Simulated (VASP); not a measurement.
# TePb2S (Cm) in VASP: single point with LDA

Aim: the single point of TePb2S with LDA.

All numbers are computed with VASP 6.6.1; they aren't measurements. Logs are shortened: lines on timing, memory, paths and dates and some standing lists are left out, and cuts for length are marked.

### 1 The cell of the first run

Symmetry: Cm, No. 8, monoclinic system. Conventional cell: a = 7.487 Å, b = 4.323 Å, c = 7.469 Å, α = 90.00°, β = 109.52°, γ = 90.00°. Within 4.5 Å of Te (site symmetry m) lie 6 Pb at 3.08 to 3.31 Å and 6 S at 4.18 to 4.45 Å and 6 Te at 4.32 Å. Pb (site symmetry m) has 3 S at 2.90 to 3.09 Å and 3 Te at 3.13 to 3.31 Å and 2 Pb at 3.93 Å within 4.0 Å. Within 3.6 Å of Pb (site symmetry m) lie 3 S at 2.75 to 2.95 Å and 3 Te at 3.08 to 3.27 Å. S (site symmetry m) has 6 Pb at 2.75 to 3.09 Å within 3.6 Å.

### 2 Single point, LDA

Input file INCAR:

```
  PREC = Accurate
  ENCUT = 500
  EDIFF = 1E-6
  ISMEAR = 0
  SIGMA = 0.05
  LREAL = F
  LASPH = T
  NELM = 120
  ALGO = Normal
  ISIF = 2
  LWAVE = F
  LCHARG = F
  NBANDS = 28
  GGA_COMPAT = F
```

Input file KPOINTS:

```
Automatic mesh
0
Gamma
  9 9 9
```

Input file POSCAR:

```
TePb2S
1.0
    2.1613616598      1.2478627361      7.0396532583
   -2.1613616598      1.2478627361      7.0396532583
    0.0000000000     -2.4957254723      7.0396532583
Te Pb S
1 2 1
Direct
    0.5016978801      0.5016978801      0.5016978801
    0.7615487074      0.7615487074      0.7002438878
    0.2383544789      0.2383544789      0.2996592985
   -0.0061319308     -0.0061319308     -0.0061319308
```

Potentials or basis: VASP PAW LDA potentials, release 64 (Te, Pb_d, S).

Started as:

```
$ cat potpaw_LDA.64/Te/POTCAR potpaw_LDA.64/Pb_d/POTCAR potpaw_LDA.64/S/POTCAR > POTCAR
$ mpirun -np 1 vasp_std > vasp.out
```

OUTCAR:

```text
PREC = Accurate
   ENCUT = 500
   EDIFF = 1E-6
   ISMEAR = 0
   LREAL = F
   LASPH = T
   NELM = 120
   ISIF = 2

 ion  position               nearest neighbor table
   1  0.502  0.502  0.502-   3 3.08   3 3.08   2 3.13   2 3.13   3 3.27   2 3.31
   2  0.762  0.762  0.700-   4 2.90   4 3.09   4 3.09   1 3.13   1 3.13   1 3.31   3 3.93   3 3.93

   3  0.238  0.238  0.300-   4 2.75   4 2.95   4 2.95   1 3.08   1 3.08   1 3.27   2 3.93   2 3.93

   4  0.994  0.994  0.994-   3 2.75   2 2.90   3 2.95   3 2.95   2 3.09   2 3.09

  LATTYP: Found a trigonal (rhomboedric) cell.
 ALAT       =     7.4689600099
 COS(alpha) =     0.8325193592

  Lattice vectors:

 A1 = (   2.1613616598,   1.2478627361,   7.0396532583)
 A2 = (  -2.1613616598,   1.2478627361,   7.0396532583)
 A3 = (   0.0000000000,  -2.4957254723,   7.0396532583)

Analysis of symmetry for initial positions (statically):
=====================================================================
 Subroutine PRICEL returns:
 Original cell was already a primitive cell.

 Routine SETGRP: Setting up the symmetry group for a
 trigonal (rhombohedral) supercell.

 Subroutine GETGRP returns: Found  2 space group operations
 (whereof  2 operations were pure point group operations)
 out of a pool of 12 trial point group operations.

The static configuration has the point symmetry C_1h.

Analysis of symmetry for dynamics (positions and initial velocities):
=====================================================================
 Subroutine PRICEL returns:
 Original cell was already a primitive cell.

 Routine SETGRP: Setting up the symmetry group for a
 trigonal (rhombohedral) supercell.

 Subroutine GETGRP returns: Found  2 space group operations
 (whereof  2 operations were pure point group operations)
 out of a pool of 12 trial point group operations.

The dynamic configuration has the point symmetry C_1h.

 Subroutine INISYM returns: Found  2 space group operations
 (whereof  2 operations are pure point group operations),
 and found     1 'primitive' translations

----------------------------------------------------------------------------------------

                                     Primitive cell

  volume of cell :     113.9192

  direct lattice vectors                    reciprocal lattice vectors
     2.161361660  1.247862736  7.039653258     0.231335648  0.133561699  0.047350817
    -2.161361660  1.247862736  7.039653258    -0.231335648  0.133561699  0.047350817
     0.000000000 -2.495725472  7.039653258     0.000000000 -0.267123397  0.047350817
[... 89 lines left out ...]
   LREAL  =      F    real-space projection
   EDIFFG = 0.1E-04   stopping-criterion for IOM
   NSW    =      0    number of steps for IOM
   IBRION =     -1    ionic relax: 0-MD 1-quasi-New 2-CG
   NFREE  =      0    steps in history (QN), initial steepest desc. (CG)
   ISIF   =      2    stress and relaxation
   ISYM   =      2    0-nonsym 1-usesym 2-fastsym
   POTIM  = 0.5000    time-step for ionic-motion
   TEBEG  =    0.0;   TEEND  =   0.0 temperature during run
   PSTRESS=    0.0 pullay stress
   NELECT =      40.0000    total number of electrons
   NUPDOWN=      -1.0000    fix difference up-down
   EMIN   =  10.00;   EMAX   =-10.00  energy-range for DOS
   EFERMI =   0.00;   METHOD = LEGACY
   ISMEAR =     0;   SIGMA  =   0.05  broadening in eV -4-tet -1-fermi 0-gaus
   EFERMI_NEDOS =   21; number of points for ismear=-14 and -15
   IALGO  =     38    algorithm
   IMIX   =      4    mixing-type and parameters
     AMIX     =   0.40;   BMIX     =  1.00
     AMIX_MAG =   1.60;   BMIX_MAG =  1.00
  volume/ion in A,a.u.               =      28.48       192.19
  Fermi-wavevector in a.u.,A,eV,Ry     =   1.154948  2.182536 18.148889  1.333906
  Thomas-Fermi vector in A             =   2.291581
   LORBIT       =      0    0 simple, 1 ext, 2 COOP (PROOUT), +10 PAW based schemes
   GGA     = CA    functional components
   LHFCALC =     F    Hartree Fock is set to
   AEXX    =    0.0000 exact exchange contribution
   IVDW    =     0    specifies the selected vdW correction
   LEPSILON=     F    determine dielectric tensor
   LRPA    =     F    only Hartree local field effects (RPA)
 non-spin polarized calculation
 Gauss-broadening in eV      SIGMA  =   0.05
  energy-cutoff  :      500.00
  volume of cell :      113.92
 maximum number of plane-waves:      2917
   NGX = 27   NGY = 27   NGZ = 27

 number of electron      39.9999999 magnetization

 Free energy of the ion-electron system (eV)
  ---------------------------------------------------
  ext. energy  EPLUGINS =         0.00000000
  ---------------------------------------------------
  free energy    TOTEN  =       -18.59935396 eV

  energy without entropy =      -18.59935396  energy(sigma->0) =      -18.59935396

 E-fermi :   6.3385     XC(G=0):  -9.9976

 val. band max:        6.0797637573   @ k =   0.0000   0.0000   0.0000
 cond. band min:       6.5702542900   @ k =   0.4444  -0.1111   0.4444
 fundamental gap:      0.4904905327
 Fermi energy:         6.3384837046

 k-point     1 :       0.0000    0.0000    0.0000
  band No.  band energies     occupation
      1     -10.7615      2.00000
      2     -10.7598      2.00000
      3     -10.7405      2.00000
      4     -10.7371      2.00000
      5     -10.7293      2.00000
      6     -10.6614      2.00000
[... 733 lines left out ...]
     27      11.9457      0.00000
     28      12.8197      0.00000

 [... further k-points ...]

------------------------ aborting loop because EDIFF is reached ----------------------------------------

  FORCE on cell =-STRESS in cart. coord.  units (eV):
  Direction    XX          YY          ZZ          XY          YZ          ZX
  --------------------------------------------------------------------------------------
  -------------------------------------------------------------------------------------
  Total        0.5103620      0.2407383      0.3906110      0.0000000     -0.0484499      0.0000000
  in kB        7.1778131      3.3857817      5.4936158      0.0000000     -0.6814069      0.0000000
  external PRESSURE =       5.3524035 kB  Pullay stress =       0.0000000 kB

 VOLUME and BASIS-vectors are now :
 -----------------------------------------------------------------------------
  energy-cutoff  :      500.00
  volume of cell :      113.92
      direct lattice vectors                 reciprocal lattice vectors
     2.161361660  1.247862736  7.039653258     0.231335648  0.133561699  0.047350817
    -2.161361660  1.247862736  7.039653258    -0.231335648  0.133561699  0.047350817
     0.000000000 -2.495725472  7.039653258     0.000000000 -0.267123397  0.047350817

 POSITION                                       TOTAL-FORCE (eV/Angst)
 -----------------------------------------------------------------------------------
      0.00000     -0.00000     10.59534         0.000000     -0.014150     -0.487396
      0.00000      0.15300     15.65155         0.000000     -0.325304      0.040767
      0.00000     -0.15300      5.46536         0.000000      0.483075     -0.018273
      0.00000     -0.00000     20.98946         0.000000     -0.143620      0.464902
 -----------------------------------------------------------------------------------
    total drift:                                0.000000     -0.000339     -0.000584

  FREE ENERGIE OF THE ION-ELECTRON SYSTEM (eV)
  ---------------------------------------------------
  free  energy   TOTEN  =       -18.5993539591 eV

  energy  without entropy=      -18.5993539591  energy(sigma->0) =      -18.59935396
```

OSZICAR:

```text
N       E                     dE             d eps       ncg     rms          rms(c)
DAV:   1     0.389280593306E+03    0.38928E+03   -0.18009E+04 11480   0.144E+03
DAV:   2     0.218752425344E+02   -0.36741E+03   -0.35705E+03 11648   0.386E+02
DAV:   3    -0.173165982574E+02   -0.39192E+02   -0.38267E+02 15068   0.143E+02
DAV:   4    -0.191057712575E+02   -0.17892E+01   -0.17823E+01 13676   0.315E+01
DAV:   5    -0.191819833682E+02   -0.76212E-01   -0.76204E-01 15128   0.679E+00    0.627E+00
DAV:   6    -0.186086511262E+02    0.57333E+00   -0.14152E+00 16604   0.828E+00    0.419E+00
DAV:   7    -0.186048033350E+02    0.38478E-02   -0.33402E-01 12616   0.277E+00    0.212E+00
DAV:   8    -0.186001864767E+02    0.46169E-02   -0.30812E-02 15316   0.121E+00    0.325E-01
DAV:   9    -0.185992879108E+02    0.89857E-03   -0.46797E-03 15316   0.389E-01    0.180E-01
DAV:  10    -0.185993499554E+02   -0.62045E-04   -0.72098E-04 12664   0.121E-01    0.755E-02
DAV:  11    -0.185993578662E+02   -0.79108E-05   -0.88379E-05 16072   0.592E-02    0.276E-02
DAV:  12    -0.185993535431E+02    0.43231E-05   -0.29216E-05 14180   0.335E-02    0.100E-02
DAV:  13    -0.185993539591E+02   -0.41600E-06   -0.42607E-06 10648   0.177E-02
   1 F= -.18599354E+02 E0= -.18599354E+02  d E =-.722596E-13
```

Wall time 18 min (1 thread of Intel Xeon 8259CL, shared host); peak memory 0.73 GiB.

What came out:

```yaml
Free_energy: -18.5994 eV
Pressure: 0.5 GPa
Largest_force: 0.488 eV/Å
Band_gap_on_the_k_mesh: 0.49 eV (least direct gap 0.52 eV)
```

Forces in eV/Å, atoms in the order of the input:
```
Te   0.000 -0.014 -0.487
Pb   0.000 -0.325  0.041
Pb   0.000  0.483 -0.018
S    0.000 -0.144  0.465
```

Levels at points of the mesh, in eV from the valence-band top:
```tsv
k point	band 17	band 18	band 19	band 20	band 21	band 22	band 23	band 24
(0.00, 0.00, 0.00)	-1.86	-1.08	-0.67	0.00	0.52	1.32	1.49	4.64
```

Caveat: spin-orbit coupling is left out, which moves the levels of the heavy elements. A k mesh can miss the band edges.
